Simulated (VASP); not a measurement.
# MgO (Fm-3m) in VASP: single point with PBE

Aim: the single point of MgO with PBE.

Everything below comes from runs of VASP 6.6.1. Logs are shortened: lines on timing, memory, paths and dates and some standing lists are left out, and cuts for length are marked.

### Step 1. The cell of the first run

The structure is cubic, space group Fm-3m (No. 225). Conventional cell: a = 4.217 Å, b = 4.217 Å, c = 4.217 Å, α = 90.00°, β = 90.00°, γ = 90.00°. Mg (site symmetry m-3m) has 6 O at 2.11 Å within 2.8 Å. O (site symmetry m-3m) has 6 Mg at 2.11 Å within 2.8 Å.

### Step 2. Single point, PBE

The input, INCAR:

```
SYSTEM = MgO
PREC = Accurate
ENCUT = 840
EDIFF = 1E-6
ISMEAR = 0
SIGMA = 0.05
LREAL = .FALSE.
LASPH = .TRUE.
NELM = 120
ALGO = Normal
ISIF = 2
LWAVE = .FALSE.
LCHARG = .TRUE.
GGA = PE
LELF = .TRUE.
LVHAR = .TRUE.
NBANDS = 15
GGA_COMPAT = .FALSE.
```

The input, KPOINTS:

```
regular mesh
0
G
  8 8 8
  0 0 0
```

The input, POSCAR:

```
MgO
1.0
    0.0000000000      2.1085000000      2.1085000000
    2.1085000000      0.0000000000      2.1085000000
    2.1085000000      2.1085000000      0.0000000000
Mg O
1 1
Direct
    0.0000000000      0.0000000000      0.0000000000
    0.5000000000      0.5000000000      0.5000000000
```

Potentials or basis: VASP PAW PBE potentials, release 64 (Mg_sv, O).

The run is started by

```console
cat potpaw_PBE.64/Mg_sv/POTCAR potpaw_PBE.64/O/POTCAR > POTCAR
mpirun -np 1 vasp_std > vasp.out
```

OUTCAR:

```text
SYSTEM = MgO
   PREC = Accurate
   ENCUT = 840
   EDIFF = 1E-6
   ISMEAR = 0
   LREAL = .FALSE.
   LASPH = .TRUE.
   NELM = 120
   ISIF = 2
   GGA = PE

 ion  position               nearest neighbor table
   1  0.000  0.000  0.000-   2 2.11   2 2.11   2 2.11   2 2.11   2 2.11   2 2.11
   2  0.500  0.500  0.500-   1 2.11   1 2.11   1 2.11   1 2.11   1 2.11   1 2.11

  LATTYP: Found a face centered cubic cell.
 ALAT       =     4.2170000000

  Lattice vectors:

 A1 = (   0.0000000000,   2.1085000000,   2.1085000000)
 A2 = (   2.1085000000,   0.0000000000,   2.1085000000)
 A3 = (   2.1085000000,   2.1085000000,   0.0000000000)

Analysis of symmetry for initial positions (statically):
=====================================================================
 Subroutine PRICEL returns:
 Original cell was already a primitive cell.

 Routine SETGRP: Setting up the symmetry group for a
 face centered cubic supercell.

 Subroutine GETGRP returns: Found 48 space group operations
 (whereof 48 operations were pure point group operations)
 out of a pool of 48 trial point group operations.

The static configuration has the point symmetry O_h .

Analysis of symmetry for dynamics (positions and initial velocities):
=====================================================================
 Subroutine PRICEL returns:
 Original cell was already a primitive cell.

 Routine SETGRP: Setting up the symmetry group for a
 face centered cubic supercell.

 Subroutine GETGRP returns: Found 48 space group operations
 (whereof 48 operations were pure point group operations)
 out of a pool of 48 trial point group operations.

The dynamic configuration has the point symmetry O_h .

 Subroutine INISYM returns: Found 48 space group operations
 (whereof 48 operations are pure point group operations),
 and found     1 'primitive' translations

----------------------------------------------------------------------------------------

                                     Primitive cell

  volume of cell :      18.7478

  direct lattice vectors                    reciprocal lattice vectors
     0.000000000  2.108500000  2.108500000    -0.237135404  0.237135404  0.237135404
     2.108500000  0.000000000  2.108500000     0.237135404 -0.237135404  0.237135404
     2.108500000  2.108500000  0.000000000     0.237135404  0.237135404 -0.237135404

  length of vectors
     2.981869296  2.981869296  2.981869296     0.410730569  0.410730569  0.410730569

  position of ions in fractional coordinates (direct lattice)
     0.000000000  0.000000000  0.000000000
     0.500000000  0.500000000  0.500000000

  ion indices of the primitive-cell ions
   primitive index   ion index
                 1           1
                 2           2

----------------------------------------------------------------------------------------
[... 87 lines left out ...]
   IALGO  =     38    algorithm
   IMIX   =      4    mixing-type and parameters
     AMIX     =   0.40;   BMIX     =  1.00
     AMIX_MAG =   1.60;   BMIX_MAG =  1.00
  volume/ion in A,a.u.               =       9.37        63.26
  Fermi-wavevector in a.u.,A,eV,Ry     =   1.552856  2.934473 32.808574  2.411362
  Thomas-Fermi vector in A             =   2.657171
   LORBIT       =      0    0 simple, 1 ext, 2 COOP (PROOUT), +10 PAW based schemes
   GGA     = PE    functional components
   LHFCALC =     F    Hartree Fock is set to
   AEXX    =    0.0000 exact exchange contribution
   IVDW    =     0    specifies the selected vdW correction
   LEPSILON=     F    determine dielectric tensor
   LRPA    =     F    only Hartree local field effects (RPA)
 non-spin polarized calculation
 Gauss-broadening in eV      SIGMA  =   0.05
  energy-cutoff  :      840.00
  volume of cell :       18.75
 maximum number of plane-waves:      1056
   NGX = 15   NGY = 15   NGZ = 15

 number of electron      15.9999995 magnetization

 Free energy of the ion-electron system (eV)
  ---------------------------------------------------
  ext. energy  EPLUGINS =         0.00000000
  ---------------------------------------------------
  free energy    TOTEN  =       -11.87678993 eV

  energy without entropy =      -11.87678993  energy(sigma->0) =      -11.87678993

 E-fermi :   3.1240     XC(G=0): -11.3734

 val. band max:        2.8901800961   @ k =   0.0000   0.0000   0.0000
 cond. band min:       7.5959267226   @ k =   0.0000   0.0000   0.0000
 fundamental gap:      4.7057466265
 Fermi energy:         3.1240327208

 k-point     1 :       0.0000    0.0000    0.0000
  band No.  band energies     occupation
      1     -69.3901      2.00000
      2     -36.1152      2.00000
      3     -36.1152      2.00000
      4     -36.1152      2.00000
      5     -14.3404      2.00000
      6       2.8902      2.00000
      7       2.8902      2.00000
      8       2.8902      2.00000
      9       7.5959      0.00000
     10      18.6762      0.00000
     11      18.6762      0.00000
     12      18.6762      0.00000
     13      22.5799      0.00000
     14      24.3569      0.00000
[... 401 lines left out ...]
      2     -36.1870      2.00000
      3     -36.1449      2.00000
      4     -36.1311      2.00000
      5     -12.9006      2.00000
      6      -1.0837      2.00000
      7       0.9730      2.00000
      8       1.9095      2.00000
      9      12.5442      0.00000
     10      15.0640      0.00000
     11      16.3746      0.00000
     12      19.7668      0.00000
     13      23.3852      0.00000
     14      24.9373      0.00000
     15      29.0277      0.00000

 [... further k-points ...]

------------------------ aborting loop because EDIFF is reached ----------------------------------------

  FORCE on cell =-STRESS in cart. coord.  units (eV):
  Direction    XX          YY          ZZ          XY          YZ          ZX
  --------------------------------------------------------------------------------------
  -------------------------------------------------------------------------------------
  Total        0.4898673      0.4898673      0.4898673     -0.0000000      0.0000000     -0.0000000
  in kB       41.8637563     41.8637563     41.8637563     -0.0000000      0.0000000     -0.0000000
  external PRESSURE =      41.8637563 kB  Pullay stress =       0.0000000 kB

 VOLUME and BASIS-vectors are now :
 -----------------------------------------------------------------------------
  energy-cutoff  :      840.00
  volume of cell :       18.75
      direct lattice vectors                 reciprocal lattice vectors
     0.000000000  2.108500000  2.108500000    -0.237135404  0.237135404  0.237135404
     2.108500000  0.000000000  2.108500000     0.237135404 -0.237135404  0.237135404
     2.108500000  2.108500000  0.000000000     0.237135404  0.237135404 -0.237135404

 POSITION                                       TOTAL-FORCE (eV/Angst)
 -----------------------------------------------------------------------------------
      0.00000      0.00000      0.00000        -0.000000      0.000000      0.000000
      2.10850      2.10850      2.10850         0.000000      0.000000      0.000000
 -----------------------------------------------------------------------------------
    total drift:                                0.000000      0.000000      0.000000

  FREE ENERGIE OF THE ION-ELECTRON SYSTEM (eV)
  ---------------------------------------------------
  free  energy   TOTEN  =       -11.8767899335 eV

  energy  without entropy=      -11.8767899335  energy(sigma->0) =      -11.87678993
```

stdout:

```text
POSCAR found type information on POSCAR MgO
 POSCAR found :  2 types and       2 ions
 scaLAPACK will be used
 LDA part: xc-table for (Slater+PW92), standard interpolation
 POSCAR, INCAR and KPOINTS ok, starting setup
 FFT: planning ... GRIDC
 FFT: planning ... GRID_SOFT
 FFT: planning ... GRID
 WAVECAR not read
 entering main loop
```

Run time: 13 s. Hardware: 1 thread of AMD EPYC 7R13 (Zen 3), shared host; peak memory 0.13 GiB.

Results:

```yaml
Free_energy: -11.8768 eV
Pressure: 4.2 GPa
Band_gap_on_the_k_mesh: 4.71 eV
```

Caveat: the cell stands under pressure. Expect the measured gap to be larger: semilocal functionals such as PBE lack the derivative discontinuity.
